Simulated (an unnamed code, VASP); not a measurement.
## One calculation of Ga2TeS5, two programs

```
CELL_PARAMETERS angstrom
2.34000 -6.15000 0.00000
2.34000 6.15000 0.00000
0.00000 0.00000 12.57000
ATOMIC_POSITIONS crystal
Ga 0.86500 0.13500 0.06000
Ga 0.86500 0.13500 0.44000
Ga 0.13500 0.86500 0.56000
Ga 0.13500 0.86500 0.94000
Te 0.19000 0.81000 0.25000
Te 0.81000 0.19000 0.75000
S 0.05000 0.95000 0.11500
S 0.05000 0.95000 0.38500
S 0.95000 0.05000 0.61500
S 0.95000 0.05000 0.88500
S 0.69000 0.31000 0.93000
S 0.69000 0.31000 0.57000
S 0.31000 0.69000 0.07000
S 0.31000 0.69000 0.43000
S 0.76000 0.24000 0.25000
S 0.24000 0.76000 0.75000
```

Alike in both runs: task relaxation of cell and atoms; functional PBE; k mesh 3 × 3 × 1; occupations gaussian, width 0.15 eV; no spin polarisation.

|  | VASP | unnamed code |
| --- | --- | --- |
| version | VASP 6.6.1 | unnamed code |
| potentials or method | VASP PAW PBE potentials, release 64 (Ga_d, Te, S) | scalar-relativistic, plane waves, PAW |
| plane-wave cutoff (eV) | 500 | 420 |
| valence electrons in the cell | 124 | 144 |

|  | VASP | unnamed code | unnamed code less VASP |
| --- | --- | --- | --- |
| gap on the k mesh at the Fermi level, each at its own relaxed structure (eV) | 0.83 | 0.82 | -0.006 |
| relaxed volume (Å³/atom) | 23.77 | 23.66 | -0.117 |
| relaxed length of the cell vector where the two differ most in proportion (Å) | 6.642 | 6.616 | -0.0266 |

VASP's potentials hold 124 valence electrons a cell and the unnamed code's 144, so a difference there can come from the potentials and not from the codes.

The k mesh is coarse, so the values compare programs but aren't converged. Neither program's run includes spin-orbit coupling.

Time and hardware:

|  | VASP | unnamed code |
| --- | --- | --- |
| wall time | not given | 134 s |
| run on | 1 core | 1 thread |
| processor | virtual AMD Turin | Intel Xeon Platinum 8259CL (Skylake/Cascade Lake) |
| launch command | `mpirun -np 1 vasp_std > vasp.out` | `dft run input.yaml --threads 1 --pin off --max-ram 2560MiB --backend cpu --events-out ev --progress --plain --runs-dir out` |

Each run was timed once on a shared host, so it is rough. The unnamed code's time covers its whole relaxation, of 10 steps. The unnamed code was a development build.
